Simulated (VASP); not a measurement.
Ti36H (a cell with a defect): single point with PBE

System: Ti36H (a cell with a defect).

```
Ti H
1.0
     8.81807    0.00000    0.00000
    -4.40904    7.63667    0.00000
     0.00000    0.00000    9.29704
Ti H
36 1
Direct
  0.10860 0.22069 0.12344
  0.21994 0.10672 0.37412
  0.10237 0.21703 0.62908
  0.22334 0.11075 0.87601
  0.11132 0.55711 0.12425
  0.21911 0.44616 0.37287
  0.11058 0.55479 0.62620
  0.22289 0.44504 0.87525
  0.11140 0.88714 0.12469
  0.22269 0.77778 0.37573
  0.11102 0.88847 0.62678
  0.22265 0.77757 0.87447
  0.44641 0.22189 0.12423
  0.55671 0.10875 0.37472
  0.44785 0.21702 0.62716
  0.55654 0.11047 0.87692
  0.44590 0.55635 0.12351
  0.56407 0.44812 0.37296
  0.44681 0.56056 0.62586
  0.55563 0.44385 0.87429
  0.44411 0.88809 0.12593
  0.55648 0.77963 0.37417
  0.44662 0.88883 0.62822
  0.55644 0.77748 0.87658
  0.77829 0.22171 0.12710
  0.88729 0.10983 0.37563
  0.77653 0.22045 0.62735
  0.88609 0.10897 0.87653
  0.77985 0.55645 0.12327
  0.88957 0.44534 0.37486
  0.77975 0.55592 0.62714
  0.88943 0.44288 0.87539
  0.77824 0.88890 0.12707
  0.88996 0.77697 0.37517
  0.77604 0.88776 0.62723
  0.88957 0.77918 0.87538
  0.33641 0.33549 0.43844
```

```json
{
 "Program": "VASP 6.6.1",
 "Task": "single point",
 "Functional": "PBE",
 "Potentials or basis": "VASP PAW PBE potentials, release 64 (Ti_sv, H)",
 "Cutoff": "520 eV",
 "k mesh": "2 × 2 × 2",
 "Occupations": "methfessel-paxton, width 0.1 eV",
 "Spin": "no spin polarisation",
 "Dipole correction": "no",
 "Further INCAR settings": "LREAL = Auto; ALGO = Normal; EDIFF = 1e-06; NBANDS = 240"
}
```

```
Pressure               : 0.2 GPa
Largest force          : 0.747 eV/Å
Band gap on the k mesh : zero (an odd number of electrons rules out a gap without spin polarisation)
```

Forces on the atoms (eV/Å):
```
Ti   0.025  0.013  0.012
Ti  -0.007 -0.034 -0.051
Ti  -0.034 -0.005 -0.035
Ti   0.006  0.007 -0.027
Ti   0.006  0.003 -0.025
Ti  -0.017  0.005 -0.046
Ti   0.001 -0.002 -0.029
Ti   0.009 -0.006 -0.029
Ti   0.005  0.001 -0.009
Ti   0.000  0.002 -0.025
Ti   0.001  0.009 -0.028
Ti  -0.012 -0.003 -0.032
Ti  -0.028 -0.002 -0.001
Ti  -0.004  0.006 -0.024
Ti   0.024 -0.019 -0.036
Ti  -0.002  0.010 -0.013
Ti  -0.004 -0.023  0.014
Ti   0.014 -0.002 -0.054
Ti  -0.002  0.026 -0.048
Ti  -0.007  0.002 -0.027
Ti  -0.008  0.005 -0.007
Ti  -0.001  0.013 -0.033
Ti   0.003 -0.002  0.003
Ti   0.002 -0.019 -0.020
Ti   0.002  0.011  0.005
Ti  -0.003  0.005 -0.028
Ti  -0.005 -0.018  0.006
Ti  -0.002  0.013 -0.009
Ti   0.013  0.001 -0.013
Ti  -0.001 -0.004 -0.026
Ti   0.007  0.000 -0.022
Ti   0.007 -0.001 -0.032
Ti   0.003  0.002 -0.010
Ti  -0.001 -0.006 -0.025
Ti  -0.007 -0.002  0.008
Ti   0.009 -0.016 -0.027
H    0.007  0.029  0.747
```

Stress tensor (GPa, compression positive):
```
-0.02  0.05 -0.04
 0.05 -0.18 -0.08
-0.04 -0.08  0.90
```

Levels at points of the mesh, in eV from the Fermi level:
| k point | band 214 | band 215 | band 216 | band 217 | band 218 | band 219 | band 220 | band 221 |
| --- | --- | --- | --- | --- | --- | --- | --- | --- |
| (0.00, 0.00, 0.00) | -0.29 | -0.28 | -0.28 | -0.02 | 0.04 | 0.12 | 0.14 | 0.15 |
| (0.50, 0.00, 0.00) | -0.32 | -0.17 | -0.12 | -0.03 | 0.02 | 0.05 | 0.06 | 0.07 |
| (0.00, 0.50, 0.00) | -0.32 | -0.18 | -0.12 | -0.03 | 0.01 | 0.04 | 0.06 | 0.07 |
| (0.50, 0.50, 0.00) | -0.32 | -0.18 | -0.12 | -0.03 | 0.01 | 0.04 | 0.06 | 0.07 |
| (0.00, 0.00, 0.50) | -0.08 | -0.06 | -0.05 | -0.05 | -0.03 | -0.03 | -0.03 | -0.02 |
| (0.50, 0.00, 0.50) | -0.05 | -0.01 | 0.03 | 0.08 | 0.10 | 0.10 | 0.13 | 0.14 |
| (0.00, 0.50, 0.50) | -0.05 | -0.01 | 0.03 | 0.09 | 0.11 | 0.12 | 0.13 | 0.13 |
| (0.50, 0.50, 0.50) | -0.05 | -0.01 | 0.03 | 0.08 | 0.10 | 0.12 | 0.13 | 0.14 |

Wall time 6.1 min on 1 × NVIDIA H100 80GB with 1 thread of AMD EPYC 7R13 Processor (Zen 3) (shared host), peak memory 2 GiB.

Caveat: the k points lie up to 0.41 Å⁻¹ apart, too coarse for converged energies and pressures of a metal.
